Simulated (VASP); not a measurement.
## CsH: relaxation of cell and atoms with PBEsol

Crystal: CsH.

```
Cs H
1.0
     4.69000    0.00000    0.00000
    -2.34500    4.06166    0.00000
     0.00000    0.00000    7.65877
Cs H
2 2
Direct
  0.33333 0.66667 0.00000
  0.66667 0.33333 0.50000
  0.33333 0.66667 0.37500
  0.66667 0.33333 0.87500
```

| Quantity | Value |
| --- | --- |
| Program | VASP 6.6.1 |
| Task | relaxation of cell and atoms |
| Functional | PBEsol |
| Potentials or basis | VASP PAW PBE potentials, release 64 (Cs_sv, H) |
| Cutoff | 600 eV |
| k mesh | 6 × 6 × 3 |
| Occupations | gaussian, width 0.02 eV |
| Spin | no spin polarisation |
| Target pressure | 10 GPa |
| Dipole correction | no |
| Further INCAR settings | ALGO = Normal; EDIFF = 1e-06; IBRION = 2; EDIFFG = -0.03; NSW = 50; ISIF = 3 |

| Property | Result |
| --- | --- |
| Relaxed volume | 21.98 Å³/atom |
| Relaxed cell | a = 4.351 Å, b = 4.351 Å, c = 5.364 Å, α = 90.00°, β = 90.00°, γ = 120.00° |
| Space group after relaxing (to 0.1 Å) | P6_3/mmc (No. 194) |
| Energy change on relaxing (the run minimises the enthalpy) | +270.9 meV/atom |
| Ionic steps | 38 |
| Pressure after relaxing | 10.0 GPa |
| Largest force after relaxing | 0.006 eV/Å |
| Band gap on the k mesh | 2.31 eV (least direct gap 2.65 eV) |

Forces in eV/Å, atoms in the order of the input:
```
Cs   0.000  0.000 -0.006
Cs   0.000  0.000 -0.006
H    0.000  0.000  0.006
H    0.000  0.000  0.006
```

Stress tensor (GPa, compression positive):
```
10.08  0.00  0.00
 0.00 10.08  0.00
 0.00  0.00  9.83
```

Step by step:
```
step  energy change (eV)  largest force (eV/Å)  pressure (GPa)  volume (Å³)
   1              0.0000                0.0200            0.81       145.89
   2              0.6991                0.0291            5.75       106.02
   3              1.2345                0.0353            8.89        94.12
   4              1.4382                0.0378           10.11        90.68
   5              1.3802                0.0370            9.76        91.62
   6              1.3795                0.0587            9.75        91.60
   7              1.3781                0.1260            9.74        91.55
   8              1.3784                0.2695            9.77        91.39
   9              1.3973                0.5923            9.93        90.91
  10              1.5837                1.3744           10.96        89.23
  11              1.4136                0.6757            9.98        90.82
  12              1.4135                0.6777            9.99        90.82
  13              1.4131                0.6834            9.99        90.82
  14              1.4123                0.6948            9.99        90.81
  15              1.4108                0.7183           10.03        90.78
  16              1.4083                0.7659           10.03        90.73
  17              1.4056                0.8641           10.05        90.60
  18              1.4144                1.0666           10.24        90.24
  19              1.5530                1.4549           11.22        89.06
  20              1.4386                1.1657           10.36        90.08
  21              1.4257                1.1796           10.37        90.06
  22              1.3979                1.2131           10.43        89.95
  23              1.4256                1.2083           10.97        89.50
  24              1.4007                1.2358           10.66        89.73
  25              1.3479                1.1395           10.54        89.82
  26              1.2133                0.8713           10.12        90.08
  27              1.0431                0.3894            9.63        90.60
  28              1.1066                0.6360            9.69        91.63
  29              1.0066                0.1627            9.50        90.86
  30              0.9917                0.1720            9.45        90.55
  31              1.0024                0.1775            9.48        89.52
  32              1.0158                0.1741            9.52        89.27
  33              1.0372                0.1565            9.66        88.87
  34              1.1054                0.1026           10.14        87.65
  35              1.2596                0.0117           11.20        85.26
  36              1.1519                0.0680           10.47        86.89
  37              1.1194                0.0380           10.24        87.37
  38              1.0838                0.0056           10.00        87.92
```

Final structure:
```cif
data_structure
_symmetry_space_group_name_H-M 'P 1'
_symmetry_Int_Tables_number 1
_cell_length_a 4.3505
_cell_length_b 4.3505
_cell_length_c 5.3638
_cell_angle_alpha 90.000
_cell_angle_beta 90.000
_cell_angle_gamma 120.000
_cell_volume 87.92
loop_
_atom_site_label
_atom_site_type_symbol
_atom_site_fract_x
_atom_site_fract_y
_atom_site_fract_z
_atom_site_occupancy
Cs1 Cs 0.33333 0.66667 0.93775 1
Cs2 Cs 0.66667 0.33333 0.43775 1
H1 H 0.33333 0.66667 0.43725 1
H2 H 0.66667 0.33333 0.93725 1
```

Levels at points of the mesh, in eV from the valence-band top:
| k point | band 7 | band 8 | band 9 | band 10 | band 11 | band 12 | band 13 | band 14 |
| --- | --- | --- | --- | --- | --- | --- | --- | --- |
| (0.00, 0.00, 0.00) | -7.41 | -6.85 | -2.49 | -2.03 | 4.12 | 4.12 | 4.24 | 5.41 |
| (0.50, 0.00, 0.00) | -7.81 | -7.35 | -1.49 | -0.70 | 3.30 | 3.55 | 4.10 | 5.91 |

It took 12 min on 1 thread of Intel(R) Xeon(R) Platinum 8488C (Sapphire Rapids) (shared host), peak memory 0.35 GiB.

Caveat: the cell is relaxed towards a set pressure, so the run minimises the enthalpy, not the energy; the volume moved by over 15 % at a fixed basis, so the end points are rough; the PAW data sets were made with another functional, which shifts forces and pressure a little; spin-orbit coupling is left out, which moves the levels of the heavy elements. A k mesh can miss the band edges.
